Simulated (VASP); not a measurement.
# Ca4F in VASP: relaxation of the atoms with PBEsol

Aim: the relaxation of the atoms of Ca4F with PBEsol.

Everything below comes from runs of VASP 6.6.1. Logs are shortened: lines on timing, memory, paths and dates and some standing lists are left out, and cuts for length are marked.

## Step 1: The cell of the first run

The cell holds a slab with vacuum, 5 atoms: a = 4.323 Å, b = 4.323 Å, c = 25.485 Å, α = 90.00°, β = 90.00°, γ = 90.00°.

## Step 2: Relaxation of the atoms, PBEsol

INCAR

```
  ALGO = Fast
  DIPOL = 0.5 0.5 0.492
  EDIFF = 1E-6
  EDIFFG = -0.03
  ENCUT = 520
  GGA = PS
  IBRION = 2
  IDIPOL = 3
  ISIF = 2
  ISMEAR = 0
  KPAR = 4
  LASPH = True
  LCHARG = False
  LDIPOL = True
  LREAL = False
  LWAVE = False
  NELM = 100
  NSW = 90
  PREC = Accurate
  SIGMA = 0.1
```

KPOINTS

```
k-points
0
Gamma
  7 7 1
```

POSCAR

```
Ca4F
1.0
    4.3230137468      0.0000000000      0.0000000000
    0.0000000000      4.3230137468      0.0000000000
    0.0000000000      0.0000000000     25.4845206202
Ca F
4 1
Selective dynamics
Direct
    0.5000000000      0.5000000000      0.3335358011  F F F
    0.0000000000      0.0000000000      0.4183522630  F F F
    0.5000000000      0.5000000000      0.5001028185  T T T
    0.0000000000      0.0000000000      0.5868894074  T T T
    0.0000000000      0.5000000000      0.6214201727  T T T
```

Potentials or basis: VASP PAW PBE potentials, release 64 (Ca_sv, F).

The run is started by

```bash
cat potpaw_PBE.64/Ca_sv/POTCAR potpaw_PBE.64/F/POTCAR > POTCAR
mpirun -np 4 vasp_std > vasp.out
```

OUTCAR:

```text
EDIFF = 1E-6
   EDIFFG = -0.03
   ENCUT = 520
   GGA = PS
   IBRION = 2
   ISIF = 2
   ISMEAR = 0
   LASPH = True
   LREAL = False
   NELM = 100
   NSW = 90
   PREC = Accurate

 ion  position               nearest neighbor table
   1  0.500  0.500  0.334-
   2  0.000  0.000  0.418-
   3  0.500  0.500  0.500-
   4  0.000  0.000  0.587-   5 2.33   5 2.33
   5  0.000  0.500  0.621-   4 2.33   4 2.33

  LATTYP: Found a simple tetragonal cell.
 ALAT       =     4.3230137468
 C/A-ratio  =     5.8950820221

  Lattice vectors:

 A1 = (   4.3230137468,   0.0000000000,   0.0000000000)
 A2 = (   0.0000000000,   4.3230137468,   0.0000000000)
 A3 = (   0.0000000000,   0.0000000000,  25.4845206202)

Analysis of symmetry for initial positions (statically):
=====================================================================
 Subroutine PRICEL returns:
 Original cell was already a primitive cell.

 Routine SETGRP: Setting up the symmetry group for a
 simple tetragonal supercell.

 Subroutine GETGRP returns: Found  4 space group operations
 (whereof  4 operations were pure point group operations)
 out of a pool of 16 trial point group operations.

The static configuration has the point symmetry C_2v.

Analysis of symmetry for dynamics (positions and initial velocities):
=====================================================================
 Subroutine PRICEL returns:
 Original cell was already a primitive cell.

 Routine SETGRP: Setting up the symmetry group for a
 simple tetragonal supercell.

 Subroutine GETGRP returns: Found  4 space group operations
 (whereof  4 operations were pure point group operations)
 out of a pool of 16 trial point group operations.

The dynamic configuration has the point symmetry C_2v.

Analysis of constrained symmetry for selective dynamics:
=====================================================================
 Subroutine PRICEL returns:
 Original cell was already a primitive cell.

 Routine SETGRP: Setting up the symmetry group for a
 simple tetragonal supercell.

 Subroutine GETGRP returns: Found  4 space group operations
 (whereof  4 operations were pure point group operations)
 out of a pool of 16 trial point group operations.

The constrained configuration has the point symmetry C_2v.

 Subroutine INISYM returns: Found  4 space group operations
 (whereof  4 operations are pure point group operations),
 and found     1 'primitive' translations

----------------------------------------------------------------------------------------

                                     Primitive cell

  volume of cell :     476.2661

  direct lattice vectors                    reciprocal lattice vectors
     4.323013747  0.000000000  0.000000000     0.231320106  0.000000000  0.000000000
     0.000000000  4.323013747  0.000000000     0.000000000  0.231320106  0.000000000
     0.000000000  0.000000000 25.484520620     0.000000000  0.000000000  0.039239506

  length of vectors
     4.323013747  4.323013747 25.484520620     0.231320106  0.231320106  0.039239506

  position of ions in fractional coordinates (direct lattice)
     0.500000000  0.500000000  0.333535801
     0.000000000  0.000000000  0.418352263
     0.500000000  0.500000000  0.500102818
     0.000000000  0.000000000  0.586889407
     0.000000000  0.500000000  0.621420173

  ion indices of the primitive-cell ions
   primitive index   ion index
                 1           1
                 2           2
                 3           3
                 4           4
                 5           5

----------------------------------------------------------------------------------------

 KPOINTS: k-points

Automatic generation of k-mesh.
 Grid dimensions read from file:
 generate k-points for:    7    7    1

 Generating k-lattice:

  Cartesian coordinates                     Fractional coordinates (reciprocal lattice)
     0.033045729  0.000000000  0.000000000     0.142857143  0.000000000  0.000000000
     0.000000000  0.033045729  0.000000000     0.000000000  0.142857143  0.000000000
     0.000000000  0.000000000  0.039239506     0.000000000  0.000000000  1.000000000

  Length of vectors
     0.033045729  0.033045729  0.039239506

  Shift w.r.t. Gamma in fractional coordinates (k-lattice)
     0.000000000  0.000000000  0.000000000

 Subroutine IBZKPT returns following result:
 ===========================================

 Found     16 irreducible k-points:

 Following reciprocal coordinates:
            Coordinates               Weight
  0.000000  0.000000  0.000000      1.000000
  0.142857  0.000000  0.000000      2.000000
  0.000000  0.142857  0.000000      2.000000
  0.285714  0.000000  0.000000      2.000000
  0.000000  0.285714  0.000000      2.000000
  0.428571  0.000000  0.000000      2.000000
[... 8 lines left out ...]
 -0.285714  0.428571  0.000000      4.000000
  0.428571  0.428571  0.000000      4.000000
   k-points           NKPTS =     16   k-points in BZ     NKDIM =     16   number of bands    NBANDS=     28
   number of dos      NEDOS =    301   number of ions     NIONS =      5
   total plane-waves  NPLWV = 196608
   dimension x,y,z NGX =    32 NGY =   32 NGZ =  192
   dimension x,y,z NGXF=    64 NGYF=   64 NGZF=  384
   ions per type =               4   1
   NGX,Y,Z   is equivalent  to a cutoff of  12.31, 12.31, 12.52 a.u.
   NGXF,Y,Z  is equivalent  to a cutoff of  24.61, 24.61, 25.05 a.u.
 SYSTEM =  unknown system
   PREC   = accura    normal or accurate (medium, high low for compatibility)
   ISTART =      0    job   : 0-new  1-cont  2-samecut
   ICHARG =      2    charge: 1-file 2-atom 10-const
   ISPIN  =      1    spin polarized calculation?
   LNONCOLLINEAR =      F non collinear calculations
   LSORBIT =      F    spin-orbit coupling
   LASPH  =      T    aspherical Exc in radial PAW
   ENCUT  =  520.0 eV  38.22 Ry    6.18 a.u.   8.04  8.04 47.38*2*pi/ulx,y,z
   NELM   =    100;   NELMIN=  2; NELMDL= -5     # of ELM steps
   EDIFF  = 0.1E-05   stopping-criterion for ELM
   LREAL  =      F    real-space projection
   EDIFFG = -.3E-01   stopping-criterion for IOM
   NSW    =     90    number of steps for IOM
   IBRION =      2    ionic relax: 0-MD 1-quasi-New 2-CG
   NFREE  =      1    steps in history (QN), initial steepest desc. (CG)
   ISIF   =      2    stress and relaxation
   ISYM   =      2    0-nonsym 1-usesym 2-fastsym
   POTIM  = 0.5000    time-step for ionic-motion
   TEBEG  =    0.0;   TEEND  =   0.0 temperature during run
   PSTRESS=    0.0 pullay stress
   NELECT =      47.0000    total number of electrons
   NUPDOWN=      -1.0000    fix difference up-down
   EMIN   =  10.00;   EMAX   =-10.00  energy-range for DOS
   EFERMI =   0.00;   METHOD = LEGACY
   ISMEAR =     0;   SIGMA  =   0.10  broadening in eV -4-tet -1-fermi 0-gaus
   EFERMI_NEDOS =   21; number of points for ismear=-14 and -15
   IALGO  =     68    algorithm
   IMIX   =      4    mixing-type and parameters
     AMIX     =   0.40;   BMIX     =  1.00
     AMIX_MAG =   1.60;   BMIX_MAG =  1.00
  volume/ion in A,a.u.               =      95.25       642.80
  Fermi-wavevector in a.u.,A,eV,Ry     =   0.756527  1.429628  7.787057  0.572333
  Thomas-Fermi vector in A             =   1.854667
   LORBIT       =      0    0 simple, 1 ext, 2 COOP (PROOUT), +10 PAW based schemes
   GGA     = PS    functional components
   LHFCALC =     F    Hartree Fock is set to
   AEXX    =    0.0000 exact exchange contribution
   IVDW    =     0    specifies the selected vdW correction
   LEPSILON=     F    determine dielectric tensor
   LRPA    =     F    only Hartree local field effects (RPA)
 conjugate gradient relaxation of ions
 non-spin polarized calculation
 RMM-DIIS sequential band-by-band and
 Gauss-broadening in eV      SIGMA  =   0.10
  energy-cutoff  :      520.00
  volume of cell :      476.27
 maximum number of plane-waves:     12898
   NGX = 17   NGY = 17   NGZ = 95

--------------------------------------- Ionic step        1  -------------------------------------------

 number of electron      46.9999995 magnetization

 Free energy of the ion-electron system (eV)
  ---------------------------------------------------
  ext. energy  EPLUGINS =         0.00000000
  ---------------------------------------------------
  free energy    TOTEN  =       -14.57758203 eV

  energy without entropy =      -14.55190335  energy(sigma->0) =      -14.56474269

------------------------ aborting loop because EDIFF is reached ----------------------------------------

  FORCE on cell =-STRESS in cart. coord.  units (eV):
  Direction    XX          YY          ZZ          XY          YZ          ZX
  --------------------------------------------------------------------------------------
  -------------------------------------------------------------------------------------
  Total       -0.5177525     -5.2133542     -0.3502296      0.0000000      0.0000000      0.0000000
  in kB       -1.7417390    -17.5379211     -1.1781857      0.0000000      0.0000000      0.0000000
  external PRESSURE =      -6.8192819 kB  Pullay stress =       0.0000000 kB
[... 59 lines left out ...]
  FREE ENERGIE OF THE ION-ELECTRON SYSTEM (eV)
  ---------------------------------------------------
  free  energy   TOTEN  =       -14.6441160535 eV

  energy  without entropy=      -14.6182786872  energy(sigma->0) =      -14.63119737

 dipolmoment           0.000000      0.000000      0.052021 electrons x Angstroem

--------------------------------------- Ionic step        3  -------------------------------------------

 number of electron      46.9999995 magnetization

------------------------ aborting loop because EDIFF is reached ----------------------------------------
[... 229 lines left out ...]
--------------------------------------- Ionic step        9  -------------------------------------------

 number of electron      46.9999996 magnetization

 dipolmoment           0.000000      0.000000     -0.041824 electrons x Angstroem

 Free energy of the ion-electron system (eV)
  ---------------------------------------------------
  ext. energy  EPLUGINS =         0.00000000
  ---------------------------------------------------
  free energy    TOTEN  =       -14.74166253 eV

  energy without entropy =      -14.71472452  energy(sigma->0) =      -14.72819353

 E-fermi :  -0.8015     XC(G=0):  -3.4955

 val. band max:       -0.8041777009   @ k =   0.1429   0.0000   0.0000
 cond. band min:      -0.7424014719   @ k =  -0.2857   0.4286   0.0000
 fundamental gap:      0.0617762290
 Fermi energy:        -0.8015293281

 k-point     1 :       0.0000    0.0000    0.0000
  band No.  band energies     occupation
      1     -43.3172      2.00000
      2     -42.8149      2.00000
      3     -42.6975      2.00000
      4     -42.4693      2.00000
      5     -25.2746      2.00000
      6     -24.3993      2.00000
[... 485 lines left out ...]
     27      -0.1784      0.00000
     28       0.0610      0.00000

------------------------ aborting loop because EDIFF is reached ----------------------------------------

 vacuum level on the upper side and lower side of the slab       (xc-potential included)        -0.204         0.193

  FORCE on cell =-STRESS in cart. coord.  units (eV):
  Direction    XX          YY          ZZ          XY          YZ          ZX
  --------------------------------------------------------------------------------------
  -------------------------------------------------------------------------------------
  Total       -1.0657530     -3.3871283     -0.1749263      0.0000000      0.0000000      0.0000000
  in kB       -3.5852333    -11.3944280     -0.5884588      0.0000000      0.0000000      0.0000000
  external PRESSURE =      -5.1893734 kB  Pullay stress =       0.0000000 kB
[... 20 lines left out ...]
  FREE ENERGIE OF THE ION-ELECTRON SYSTEM (eV)
  ---------------------------------------------------
  free  energy   TOTEN  =       -14.7416625298 eV

  energy  without entropy=      -14.7147245238  energy(sigma->0) =      -14.72819353

 reached required accuracy - stopping structural energy minimisation

 vacuum level on the upper side and lower side of the slab         1.564         1.969
```

Wall time 12 min (4 MPI ranks of Oxide Virtual Turin-like, shared host); peak memory 0.62 GiB.

What came out:

```
Free energy               : -14.7417 eV
Energy gained by relaxing : 32.8 meV/atom
Ionic steps               : 9
Band gap on the k mesh    : zero (an odd number of electrons rules out a gap without spin polarisation)
```

Step by step:
| step | energy change (eV) | largest force on free atoms (eV/Å) | pressure (GPa) |
| --- | --- | --- | --- |
| 1 | 0.0000 | 0.9646 | -0.68 |
| 2 | -0.0665 | 0.7104 | -0.65 |
| 3 | -0.1570 | 0.1076 | -0.56 |
| 4 | -0.1586 | 0.0945 | -0.54 |
| 5 | -0.1587 | 0.1024 | -0.54 |
| 6 | -0.1597 | 0.0917 | -0.54 |
| 7 | -0.1621 | 0.0545 | -0.53 |
| 8 | -0.1638 | 0.0329 | -0.53 |
| 9 | -0.1641 | 0.0196 | -0.52 |

Final structure:
```
Ca F
1.0
     4.32301    0.00000    0.00000
     0.00000    4.32301    0.00000
     0.00000    0.00000   25.48452
Ca F
4 1
Direct
  0.50000 0.50000 0.33354
  0.00000 0.00000 0.41835
  0.50000 0.50000 0.50155
  0.00000 0.00000 0.59504
  0.00000 0.50000 0.61260
```

Levels at points of the mesh, in eV from the Fermi level:
```tsv
k point	band 21	band 22	band 23	band 24	band 25	band 26	band 27	band 28
(0.00, 0.00, 0.00)	-3.64	-2.44	-1.06	-0.14	0.30	0.83	1.14	1.51
```

Caveat: the PAW data sets were made with another functional, which shifts forces and pressure a little.

The gap in the log of VASP goes by the Fermi energy; the results here count the filled bands.